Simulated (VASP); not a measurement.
# CrPb2 (Cmcm) in VASP: single point with PBE

Aim: the single point of CrPb2 with PBE.

Program: VASP 6.6.1. These are calculated values, not measurements. Logs are shortened: lines on timing, memory, paths and dates and some standing lists are left out, and cuts for length are marked.

## Step 1: The cell of the first run

Symmetry: Cmcm, No. 63, orthorhombic system. The conventional cell has a = 4.309 Å, b = 15.587 Å, c = 4.214 Å, α = 90.00°, β = 90.00°, γ = 90.00°. Pb (site symmetry m2m) has 6 Pb at 3.03 to 3.54 Å and 6 Cr at 3.05 to 3.41 Å within 4.0 Å. Pb (site symmetry m2m) has 8 Pb at 3.01 to 3.54 Å and 4 Cr at 3.15 to 3.18 Å within 4.0 Å. Within 4.0 Å of Cr (site symmetry m2m) lie 10 Pb at 3.05 to 3.41 Å and 2 Cr at 3.76 Å.

## Step 2: Single point, PBE

The input, INCAR:

```
ALGO     = Normal         # electronic algorithm
EDIFF    = 1E-6           # SCF threshold, eV
ENCUT    = 520            # plane-wave cutoff, eV
GGA      = PE             # functional
ISIF     = 2              # what is computed and relaxed
ISMEAR   = -1             # smearing method
LASPH    = T              # aspherical terms in the spheres
LCHARG   = T              # write CHGCAR
LELF     = T              # ELF
LREAL    = F              # projectors in reciprocal space
LVHAR    = T            
LWAVE    = F              # write WAVECAR
NBANDS   = 49             # bands
NELM     = 100            # most SCF steps
PREC     = Accurate       # precision mode
SIGMA    = 0.1            # smearing width, eV
```

The input, KPOINTS:

```
k-points
0
Gamma
  8 8 8
```

The input, POSCAR:

```
CrPb2
1.0
    4.3085720000      0.0000000000      0.0000000000
    2.1542860000     -7.7933070000      0.0000000000
    0.0000000000      0.0000000000     -4.2138780000
Pb Cr
4 2
Direct
    0.4300000000      0.1400000000      0.7500000000
    0.5700000000      0.8600000000      0.2500000000
    0.7500000000      0.5000000000      0.7500000000
    0.2500000000      0.5000000000      0.2500000000
    0.1000000000      0.8000000000      0.7500000000
    0.9000000000      0.2000000000      0.2500000000
```

Potentials or basis: VASP PAW PBE potentials, release 64 (Pb_d, Cr_pv).

The run is started by

```console
> cat potpaw_PBE.64/Pb_d/POTCAR potpaw_PBE.64/Cr_pv/POTCAR > POTCAR
> mpirun -np 1 vasp_std > vasp.out
```

OUTCAR:

```text
EDIFF = 1E-6
   ENCUT = 520
   GGA = PE
   ISIF = 2
   ISMEAR = -1
   LASPH = T
   LREAL = F
   NELM = 100
   PREC = Accurate

 ion  position               nearest neighbor table
   1  0.430  0.140  0.750-   2 3.03   2 3.03   6 3.05   6 3.05   6 3.05   6 3.05   5 3.41   5 3.41
                             4 3.51   4 3.51   3 3.54   3 3.54
   2  0.570  0.860  0.250-   1 3.03   1 3.03   5 3.05   5 3.05   5 3.05   5 3.05   6 3.41   6 3.41
                             3 3.51   3 3.51   4 3.54   4 3.54
   3  0.750  0.500  0.750-   4 3.01   4 3.01   4 3.01   4 3.01   6 3.15   6 3.15   5 3.18   5 3.18
                             2 3.51   2 3.51   1 3.54   1 3.54
   4  0.250  0.500  0.250-   3 3.01   3 3.01   3 3.01   3 3.01   5 3.15   5 3.15   6 3.18   6 3.18
                             1 3.51   1 3.51   2 3.54   2 3.54
   5  0.100  0.800  0.750-   2 3.05   2 3.05   2 3.05   2 3.05   4 3.15   4 3.15   3 3.18   3 3.18
                             1 3.41   1 3.41
   6  0.900  0.200  0.250-   1 3.05   1 3.05   1 3.05   1 3.05   3 3.15   3 3.15   4 3.18   4 3.18
                             2 3.41   2 3.41

  LATTYP: Found a base centered orthorhombic cell.
 ALAT       =     4.3085720000
 B/A-ratio  =     3.6175823451
 C/A-ratio  =     0.9780219525

  Lattice vectors:

 A1 = (   2.1542860000,   7.7933070000,   0.0000000000)
 A2 = (   2.1542860000,  -7.7933070000,   0.0000000000)
 A3 = (   0.0000000000,   0.0000000000,  -4.2138780000)

Analysis of symmetry for initial positions (statically):
=====================================================================
 Subroutine PRICEL returns:
 Original cell was already a primitive cell.

 Routine SETGRP: Setting up the symmetry group for a
 base centered orthorhombic supercell.

 Subroutine GETGRP returns: Found  8 space group operations
 (whereof  4 operations were pure point group operations)
 out of a pool of  8 trial point group operations.

The static configuration has the point symmetry C_2h.
 The point group associated with its full space group is D_2h.

Analysis of symmetry for dynamics (positions and initial velocities):
=====================================================================
 Subroutine PRICEL returns:
 Original cell was already a primitive cell.

 Routine SETGRP: Setting up the symmetry group for a
 base centered orthorhombic supercell.

 Subroutine GETGRP returns: Found  8 space group operations
 (whereof  4 operations were pure point group operations)
 out of a pool of  8 trial point group operations.

The dynamic configuration has the point symmetry C_2h.
 The point group associated with its full space group is D_2h.

[... 109 lines left out ...]
   NSW    =      0    number of steps for IOM
   IBRION =     -1    ionic relax: 0-MD 1-quasi-New 2-CG
   NFREE  =      0    steps in history (QN), initial steepest desc. (CG)
   ISIF   =      2    stress and relaxation
   ISYM   =      2    0-nonsym 1-usesym 2-fastsym
   POTIM  = 0.5000    time-step for ionic-motion
   TEBEG  =    0.0;   TEEND  =   0.0 temperature during run
   PSTRESS=    0.0 pullay stress
   NELECT =      80.0000    total number of electrons
   NUPDOWN=      -1.0000    fix difference up-down
   EMIN   =  10.00;   EMAX   =-10.00  energy-range for DOS
   EFERMI =   0.00;   METHOD = LEGACY
   ISMEAR =    -1;   SIGMA  =   0.10  broadening in eV -4-tet -1-fermi 0-gaus
   EFERMI_NEDOS =   21; number of points for ismear=-14 and -15
   IALGO  =     38    algorithm
   IMIX   =      4    mixing-type and parameters
     AMIX     =   0.40;   BMIX     =  1.00
     AMIX_MAG =   1.60;   BMIX_MAG =  1.00
  volume/ion in A,a.u.               =      23.58       159.14
  Fermi-wavevector in a.u.,A,eV,Ry     =   1.353710  2.558142 24.933113  1.832532
  Thomas-Fermi vector in A             =   2.480943
   LORBIT       =      0    0 simple, 1 ext, 2 COOP (PROOUT), +10 PAW based schemes
   GGA     = PE    functional components
   LHFCALC =     F    Hartree Fock is set to
   AEXX    =    0.0000 exact exchange contribution
   IVDW    =     0    specifies the selected vdW correction
   LEPSILON=     F    determine dielectric tensor
   LRPA    =     F    only Hartree local field effects (RPA)
 non-spin polarized calculation
  energy-cutoff  :      520.00
  volume of cell :      141.49
 maximum number of plane-waves:      3840
   NGX = 17   NGY = 31   NGZ = 15

 number of electron      80.0000010 magnetization

 Free energy of the ion-electron system (eV)
  ---------------------------------------------------
  ext. energy  EPLUGINS =         0.00000000
  ---------------------------------------------------
  free energy    TOTEN  =       -27.06795276 eV

  energy without entropy =      -26.60185836  energy(sigma->0) =      -26.83490556

 E-fermi :   8.2041     XC(G=0): -10.9479

 val. band max:        8.2026528811   @ k =  -0.1250   0.1250   0.3750
 cond. band min:       8.2047715624   @ k =   0.2500   0.0000   0.1250
 fundamental gap:      0.0021186813
 Fermi energy:         8.2040805436

 k-point     1 :       0.0000    0.0000    0.0000
  band No.  band energies     occupation
      1     -34.7039      2.00000
      2     -34.7023      2.00000
      3     -34.6909      2.00000
      4     -34.6884      2.00000
      5     -34.6878      2.00000
      6     -34.6868      2.00000
[... 1237 lines left out ...]
     48      10.9139      0.00000
     49      11.1152      0.00000

 [... further k-points ...]

------------------------ aborting loop because EDIFF is reached ----------------------------------------

  FORCE on cell =-STRESS in cart. coord.  units (eV):
  Direction    XX          YY          ZZ          XY          YZ          ZX
  --------------------------------------------------------------------------------------
  -------------------------------------------------------------------------------------
  Total       -0.9048074     -2.4214701      1.8157266      0.0000000     -0.0000000      0.0000000
  in kB      -10.2454173    -27.4190624     20.5600389      0.0000000     -0.0000000      0.0000000
  external PRESSURE =      -5.7014803 kB  Pullay stress =       0.0000000 kB

 VOLUME and BASIS-vectors are now :
 -----------------------------------------------------------------------------
  energy-cutoff  :      520.00
  volume of cell :      141.49
      direct lattice vectors                 reciprocal lattice vectors
     4.308572000  0.000000000  0.000000000     0.232095460  0.064157616  0.000000000
     2.154286000 -7.793307000  0.000000000     0.000000000 -0.128315233  0.000000000
     0.000000000  0.000000000 -4.213878000     0.000000000  0.000000000 -0.237311094

 POSITION                                       TOTAL-FORCE (eV/Angst)
 -----------------------------------------------------------------------------------
      2.15429     -1.09106     -3.16041        -0.000000     -0.454013      0.000000
      4.30857     -6.70224     -1.05347         0.000000      0.454013      0.000000
      4.30857     -3.89665     -3.16041         0.000000      0.033581     -0.000000
      2.15429     -3.89665     -1.05347         0.000000     -0.033581     -0.000000
      2.15429     -6.23465     -3.16041         0.000000      0.086720      0.000000
      4.30857     -1.55866     -1.05347        -0.000000     -0.086720      0.000000
 -----------------------------------------------------------------------------------
    total drift:                                0.000000      0.000000     -0.000000

  FREE ENERGIE OF THE ION-ELECTRON SYSTEM (eV)
  ---------------------------------------------------
  free  energy   TOTEN  =       -27.0679527641 eV

  energy  without entropy=      -26.6018583593  energy(sigma->0) =      -26.83490556
```

OSZICAR:

```text
N       E                     dE             d eps       ncg     rms          rms(c)
DAV:   1     0.106656072535E+04    0.10666E+04   -0.40867E+04 10394   0.206E+03
DAV:   2     0.826443278322E+02   -0.98392E+03   -0.96166E+03 10309   0.585E+02
DAV:   3    -0.237731969686E+02   -0.10642E+03   -0.10063E+03 11676   0.229E+02
DAV:   4    -0.303331888625E+02   -0.65600E+01   -0.63192E+01 13049   0.572E+01
DAV:   5    -0.305895119953E+02   -0.25632E+00   -0.25522E+00 13338   0.115E+01    0.169E+01
DAV:   6    -0.528006721690E+02   -0.22211E+02   -0.11295E+02 12415   0.478E+01    0.609E+01
DAV:   7    -0.268391850651E+02    0.25961E+02   -0.59393E+01 11820   0.457E+01    0.391E+00
DAV:   8    -0.271229515410E+02   -0.28377E+00   -0.49262E+00 12337   0.896E+00    0.264E+00
DAV:   9    -0.270747787900E+02    0.48173E-01   -0.31977E-01 12791   0.332E+00    0.141E+00
DAV:  10    -0.270690607884E+02    0.57180E-02   -0.24899E-02 12188   0.105E+00    0.687E-01
DAV:  11    -0.270680643883E+02    0.99640E-03   -0.46030E-03 15261   0.341E-01    0.293E-01
DAV:  12    -0.270679959136E+02    0.68475E-04   -0.48531E-04 14130   0.178E-01    0.173E-01
DAV:  13    -0.270679594790E+02    0.36435E-04   -0.13786E-04 14027   0.869E-02    0.719E-02
DAV:  14    -0.270679544493E+02    0.50296E-05   -0.12782E-05 12926   0.334E-02    0.345E-02
DAV:  15    -0.270679528800E+02    0.15694E-05   -0.41737E-06  9829   0.183E-02    0.167E-02
DAV:  16    -0.270679527641E+02    0.11594E-06   -0.63903E-07  5823   0.619E-03
   1 F= -.27067953E+02 E0= -.26834906E+02  d E =-.466094E+00
```

It took 13 min on 1 thread of Intel Xeon 8481C, shared host; peak memory 0.64 GiB.

Results:

```
Free energy            : -27.0680 eV
Pressure               : -0.6 GPa
Largest force          : 0.454 eV/Å
Band gap on the k mesh : zero (bands 40 and 41 overlap by 0.33 eV)
```

Forces on the atoms (eV/Å):
```
Pb   0.000 -0.454  0.000
Pb   0.000  0.454  0.000
Pb   0.000  0.034  0.000
Pb   0.000 -0.034  0.000
Cr   0.000  0.087  0.000
Cr   0.000 -0.087  0.000
```

Levels at points of the mesh, in eV from the Fermi level:
| k point | band 36 | band 37 | band 38 | band 39 | band 40 | band 41 | band 42 | band 43 | band 44 | band 45 |
| --- | --- | --- | --- | --- | --- | --- | --- | --- | --- | --- |
| (0.00, 0.00, 0.00) | -1.16 | -0.98 | -0.32 | -0.17 | -0.10 | -0.01 | 0.40 | 0.43 | 0.45 | 1.29 |
| (0.50, 0.00, 0.00) | -0.81 | -0.55 | -0.46 | -0.29 | -0.10 | -0.09 | 0.18 | 0.49 | 0.89 | 1.78 |
| (0.00, 0.50, 0.00) | -1.03 | -0.86 | -0.31 | -0.16 | -0.16 | -0.11 | 0.16 | 0.35 | 0.58 | 1.73 |
| (0.00, 0.00, 0.50) | -0.93 | -0.34 | -0.34 | 0.02 | 0.02 | 0.38 | 0.38 | 0.82 | 0.82 | 1.70 |
| (0.50, 0.00, 0.50) | -2.05 | -1.37 | -1.37 | 0.06 | 0.06 | 0.15 | 0.15 | 0.44 | 0.44 | 0.60 |
| (0.00, 0.50, 0.50) | -1.41 | -0.55 | -0.55 | -0.50 | -0.50 | 0.04 | 0.04 | 0.69 | 0.69 | 1.64 |

Caveat: spin-orbit coupling is left out, which moves the levels of the heavy elements; the run has no spin polarisation. Spin polarisation is off, so any magnetic state and its effect on volume and gap are missing.
